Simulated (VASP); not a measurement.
# RuSe (P1) in VASP: single point with PBE

Aim: the single point of RuSe with PBE.

All numbers are computed with VASP 6.6.1; they aren't measurements. Logs are shortened: lines on timing, memory, paths and dates and some standing lists are left out, and cuts for length are marked.

### 1 The cell of the first run

The typed cell holds 2 atoms: a = 2.686 Å, b = 2.880 Å, c = 2.773 Å, α = 93.96°, β = 88.82°, γ = 93.48°.

### 2 Single point, PBE

Input file INCAR:

```
ALGO = Normal
EDIFF = 1E-6
ENCUT = 500
GGA = PE
GGA_COMPAT = F
ISIF = 2
ISMEAR = -1
LASPH = T
LCHARG = T
LELF = T
LREAL = F
LVHAR = T
LWAVE = F
NBANDS = 17
NELM = 120
PREC = Accurate
SIGMA = 0.15
```

Input file KPOINTS:

```
k-points
0
Gamma
  3 3 3
```

Input file POSCAR:

```
RuSe
1.0
    2.6850530000     -0.0838780000      0.0266740000
   -0.0838780000      2.8774500000     -0.0972070000
    0.0266740000     -0.0972070000      2.7709340000
Ru Se
1 1
Direct
    0.1343390000      0.4574950000      0.1013310000
    0.6733480000      0.9462280000      0.6118640000
```

Potentials or basis: VASP PAW PBE potentials, release 64 (Ru_pv, Se).

Run with:

```
cat potpaw_PBE.64/Ru_pv/POTCAR potpaw_PBE.64/Se/POTCAR > POTCAR
mpirun -np 1 vasp_std > vasp.out
```

OUTCAR:

```text
EDIFF = 1E-6
   ENCUT = 500
   GGA = PE
   ISIF = 2
   ISMEAR = -1
   LASPH = T
   LREAL = F
   NELM = 120
   PREC = Accurate

 ion  position               nearest neighbor table
   1  0.134  0.457  0.101-   2 2.26   2 2.32   2 2.38   2 2.39   2 2.42   2 2.43   2 2.45   2 2.63

   2  0.673  0.946  0.612-   1 2.26   1 2.32   1 2.38   1 2.39   1 2.42   1 2.43   1 2.45   1 2.63

  LATTYP: Found a triclinic cell.
 ALAT       =     2.7727668376
 B/A-ratio  =     1.3779552261
 C/A-ratio  =     1.0387866024
 COS(alpha) =     0.0074634855
 COS(beta)  =     0.0690295135
 COS(gamma) =     0.7112061059

  Lattice vectors:

 A1 = (   0.0266740000,  -0.0972070000,   2.7709340000)
 A2 = (  -2.6583790000,  -0.0133290000,   2.7442600000)
 A3 = (   0.0838780000,  -2.8774500000,   0.0972070000)

Analysis of symmetry for initial positions (statically):
=====================================================================
 Subroutine PRICEL returns:
 Original cell was already a primitive cell.

 Routine SETGRP: Setting up the symmetry group for a
 triclinic supercell.

 Subroutine GETGRP returns: Found  1 space group operations
 (whereof  1 operations were pure point group operations)
 out of a pool of  2 trial point group operations.

The static configuration has the point symmetry C_1 .

Analysis of symmetry for dynamics (positions and initial velocities):
=====================================================================
 Subroutine PRICEL returns:
 Original cell was already a primitive cell.

 Routine SETGRP: Setting up the symmetry group for a
 triclinic supercell.

 Subroutine GETGRP returns: Found  1 space group operations
 (whereof  1 operations were pure point group operations)
 out of a pool of  2 trial point group operations.

The dynamic configuration has the point symmetry C_1 .

 Subroutine INISYM returns: Found  1 space group operations
 (whereof  1 operations are pure point group operations),
 and found     1 'primitive' translations

----------------------------------------------------------------------------------------

                                     Primitive cell

  volume of cell :      21.3621

  direct lattice vectors                    reciprocal lattice vectors
     2.685053000 -0.083878000  0.026674000     0.372800118  0.010758682 -0.003211282
    -0.083878000  2.877450000 -0.097207000     0.010758682  0.348252769  0.012113471
     0.026674000 -0.097207000  2.770934000    -0.003211282  0.012113471  0.361345009

  length of vectors
     2.686495232  2.880313042  2.772766838     0.372969153  0.348629426  0.361562255

  position of ions in fractional coordinates (direct lattice)
     0.134339000  0.457495000  0.101331000
     0.673348000  0.946228000  0.611864000

  ion indices of the primitive-cell ions
   primitive index   ion index
                 1           1
                 2           2

----------------------------------------------------------------------------------------

 KPOINTS: k-points

Automatic generation of k-mesh.
 Grid dimensions read from file:
 generate k-points for:    3    3    3

 Generating k-lattice:

  Cartesian coordinates                     Fractional coordinates (reciprocal lattice)
     0.124266706  0.003586227 -0.001070427     0.333333333 -0.000000000  0.000000000
     0.003586227  0.116084256  0.004037824     0.000000000  0.333333333 -0.000000000
    -0.001070427  0.004037824  0.120448336     0.000000000 -0.000000000  0.333333333

  Length of vectors
     0.124323051  0.116209809  0.120520752

  Shift w.r.t. Gamma in fractional coordinates (k-lattice)
     0.000000000  0.000000000  0.000000000

 Subroutine IBZKPT returns following result:
 ===========================================

 Found     14 irreducible k-points:

 Following reciprocal coordinates:
            Coordinates               Weight
  0.000000  0.000000  0.000000      1.000000
  0.333333 -0.000000  0.000000      2.000000
  0.000000  0.333333 -0.000000      2.000000
  0.333333  0.333333 -0.000000      2.000000
 -0.333333  0.333333  0.000000      2.000000
 -0.000000 -0.000000  0.333333      2.000000
  0.333333  0.000000  0.333333      2.000000
 -0.333333 -0.000000  0.333333      2.000000
  0.000000  0.333333  0.333333      2.000000
  0.333333  0.333333  0.333333      2.000000
 -0.333333  0.333333  0.333333      2.000000
 -0.000000 -0.333333  0.333333      2.000000
  0.333333 -0.333333  0.333333      2.000000
 -0.333333 -0.333333  0.333333      2.000000
   k-points           NKPTS =     14   k-points in BZ     NKDIM =     14   number of bands    NBANDS=     17
   number of dos      NEDOS =    301   number of ions     NIONS =      2
   total plane-waves  NPLWV =   9600
   dimension x,y,z NGX =    20 NGY =   24 NGZ =   20
   dimension x,y,z NGXF=    40 NGYF=   48 NGZF=   40
   ions per type =               1   1
   NGX,Y,Z   is equivalent  to a cutoff of  12.38, 13.85, 11.99 a.u.
   NGXF,Y,Z  is equivalent  to a cutoff of  24.75, 27.70, 23.98 a.u.
 SYSTEM =  unknown system
   PREC   = accura    normal or accurate (medium, high low for compatibility)
   ISTART =      0    job   : 0-new  1-cont  2-samecut
   ICHARG =      2    charge: 1-file 2-atom 10-const
   ISPIN  =      1    spin polarized calculation?
   LNONCOLLINEAR =      F non collinear calculations
   LSORBIT =      F    spin-orbit coupling
   LASPH  =      T    aspherical Exc in radial PAW
   ENCUT  =  500.0 eV  36.75 Ry    6.06 a.u.   4.90  5.25  5.06*2*pi/ulx,y,z
   NELM   =    120;   NELMIN=  2; NELMDL= -5     # of ELM steps
   EDIFF  = 0.1E-05   stopping-criterion for ELM
   LREAL  =      F    real-space projection
   EDIFFG = 0.1E-04   stopping-criterion for IOM
   NSW    =      0    number of steps for IOM
   IBRION =     -1    ionic relax: 0-MD 1-quasi-New 2-CG
   NFREE  =      0    steps in history (QN), initial steepest desc. (CG)
   ISIF   =      2    stress and relaxation
   ISYM   =      2    0-nonsym 1-usesym 2-fastsym
   POTIM  = 0.5000    time-step for ionic-motion
   TEBEG  =    0.0;   TEEND  =   0.0 temperature during run
   PSTRESS=    0.0 pullay stress
   NELECT =      20.0000    total number of electrons
   NUPDOWN=      -1.0000    fix difference up-down
   EMIN   =  10.00;   EMAX   =-10.00  energy-range for DOS
   EFERMI =   0.00;   METHOD = LEGACY
   ISMEAR =    -1;   SIGMA  =   0.15  broadening in eV -4-tet -1-fermi 0-gaus
   EFERMI_NEDOS =   21; number of points for ismear=-14 and -15
   IALGO  =     38    algorithm
   IMIX   =      4    mixing-type and parameters
     AMIX     =   0.40;   BMIX     =  1.00
     AMIX_MAG =   1.60;   BMIX_MAG =  1.00
  volume/ion in A,a.u.               =      10.68        72.08
  Fermi-wavevector in a.u.,A,eV,Ry     =   1.601538  3.026468 34.897899  2.564923
  Thomas-Fermi vector in A             =   2.698500
   LORBIT       =      0    0 simple, 1 ext, 2 COOP (PROOUT), +10 PAW based schemes
   GGA     = PE    functional components
   LHFCALC =     F    Hartree Fock is set to
   AEXX    =    0.0000 exact exchange contribution
   IVDW    =     0    specifies the selected vdW correction
   LEPSILON=     F    determine dielectric tensor
   LRPA    =     F    only Hartree local field effects (RPA)
 non-spin polarized calculation
  energy-cutoff  :      500.00
  volume of cell :       21.36
 maximum number of plane-waves:       552
   NGX =  9   NGY = 11   NGZ = 11

 number of electron      19.9999998 magnetization

 Free energy of the ion-electron system (eV)
  ---------------------------------------------------
  ext. energy  EPLUGINS =         0.00000000
  ---------------------------------------------------
  free energy    TOTEN  =        -9.17798382 eV

  energy without entropy =       -9.10365635  energy(sigma->0) =       -9.14082008

 E-fermi :  17.2036     XC(G=0): -14.6610

 val. band max:       17.0709583843   @ k =   0.0000   0.3333   0.3333
 cond. band min:      17.5912635210   @ k =   0.3333   0.0000   0.3333
 fundamental gap:      0.5203051367
 Fermi energy:        17.2035525749

 k-point     1 :       0.0000    0.0000    0.0000
  band No.  band energies     occupation
      1     -26.1680      2.00000
      2     -25.9867      2.00000
      3     -25.8710      2.00000
      4      -3.3306      2.00000
      5      10.1573      2.00000
      6      10.2111      2.00000
[... 9 lines left out ...]
     16      28.5825      0.00000
     17      33.1775      0.00000

 k-point     2 :       0.3333   -0.0000    0.0000
  band No.  band energies     occupation
      1     -26.4289      2.00000
      2     -26.0911      2.00000
      3     -25.9227      2.00000
      4      -1.0969      2.00000
      5       6.6658      2.00000
      6      10.4854      2.00000
[... 9 lines left out ...]
     16      28.5817      0.00000
     17      29.7596      0.00000

 k-point     3 :       0.0000    0.3333   -0.0000
  band No.  band energies     occupation
      1     -26.4453      2.00000
      2     -25.9788      2.00000
      3     -25.8545      2.00000
      4      -1.4718      2.00000
      5       6.3711      2.00000
      6      10.6845      2.00000
[... 9 lines left out ...]
     16      29.0908      0.00000
     17      30.1198      0.00000

 k-point     4 :       0.3333    0.3333   -0.0000
  band No.  band energies     occupation
      1     -26.4115      2.00000
      2     -26.3189      2.00000
      3     -25.9279      2.00000
      4      -0.1432      2.00000
      5       7.2790      2.00000
      6       8.4354      2.00000
[... 9 lines left out ...]
     16      30.6236      0.00000
     17      31.7520      0.00000
[... 143 lines left out ...]
      1     -26.4175      2.00000
      2     -26.3226      2.00000
      3     -25.8225      2.00000
      4      -0.7111      2.00000
      5       7.2739      2.00000
      6       9.0338      2.00000
[... 9 lines left out ...]
     16      31.5295      0.00000
     17      31.9648      0.00000

 k-point    13 :       0.3333   -0.3333    0.3333
  band No.  band energies     occupation
      1     -26.3505      2.00000
      2     -26.2938      2.00000
      3     -26.2404      2.00000
      4       0.8407      2.00000
      5       7.0480      2.00000
      6       7.1827      2.00000
[... 9 lines left out ...]
     16      28.5814      0.00000
     17      32.7308      0.00000

 k-point    14 :      -0.3333   -0.3333    0.3333
  band No.  band energies     occupation
      1     -26.3548      2.00000
      2     -26.3159      2.00000
      3     -26.2282      2.00000
      4       0.9033      2.00000
      5       7.0020      2.00000
      6       7.2467      2.00000
[... 9 lines left out ...]
     16      28.5815      0.00000
     17      33.0834      0.00000

------------------------ aborting loop because EDIFF is reached ----------------------------------------

  FORCE on cell =-STRESS in cart. coord.  units (eV):
  Direction    XX          YY          ZZ          XY          YZ          ZX
  --------------------------------------------------------------------------------------
  -------------------------------------------------------------------------------------
  Total       21.6075566     16.9319814     19.0300344      2.1899181      3.1224050     -0.1113234
  in kB     1620.5905811   1269.9172831   1427.2735688    164.2462743    234.1838181     -8.3493814
  external PRESSURE =    1439.2604777 kB  Pullay stress =       0.0000000 kB

 VOLUME and BASIS-vectors are now :
 -----------------------------------------------------------------------------
  energy-cutoff  :      500.00
  volume of cell :       21.36
      direct lattice vectors                 reciprocal lattice vectors
     2.685053000 -0.083878000  0.026674000     0.372800118  0.010758682 -0.003211282
    -0.083878000  2.877450000 -0.097207000     0.010758682  0.348252769  0.012113471
     0.026674000 -0.097207000  2.770934000    -0.003211282  0.012113471  0.361345009

 POSITION                                       TOTAL-FORCE (eV/Angst)
 -----------------------------------------------------------------------------------
      0.32504      1.29530      0.23989         1.564731      0.117535      0.319225
      1.74493      2.60677      1.62142        -1.564731     -0.117535     -0.319225
 -----------------------------------------------------------------------------------
    total drift:                                0.000258     -0.000064      0.000109

  FREE ENERGIE OF THE ION-ELECTRON SYSTEM (eV)
  ---------------------------------------------------
  free  energy   TOTEN  =        -9.1779838158 eV

  energy  without entropy=       -9.1036563460  energy(sigma->0) =       -9.14082008
```

Wall time 2.9 s (1 thread of Intel Xeon 6975P-C (Granite Rapids), shared host); peak memory 0.13 GiB.

What came out:

```yaml
Free_energy: -9.1780 eV
Pressure: 143.9 GPa
Largest_force: 1.601 eV/Å
Band_gap_on_the_k_mesh: zero (band 10 reaches 17.07 eV, above the bottom of band 11 at 16.07 eV)
```

Forces on the atoms (eV/Å):
```
Ru   1.565  0.118  0.319
Se  -1.565 -0.118 -0.319
```

Stress tensor (GPa, compression positive):
```
162.06  16.42  -0.83
 16.42 126.99  23.42
 -0.83  23.42 142.73
```

Caveat: the k points lie up to 0.78 Å⁻¹ apart; forces of over 1 eV/Å act on the atoms, so gaps and moduli don't describe the material at rest.
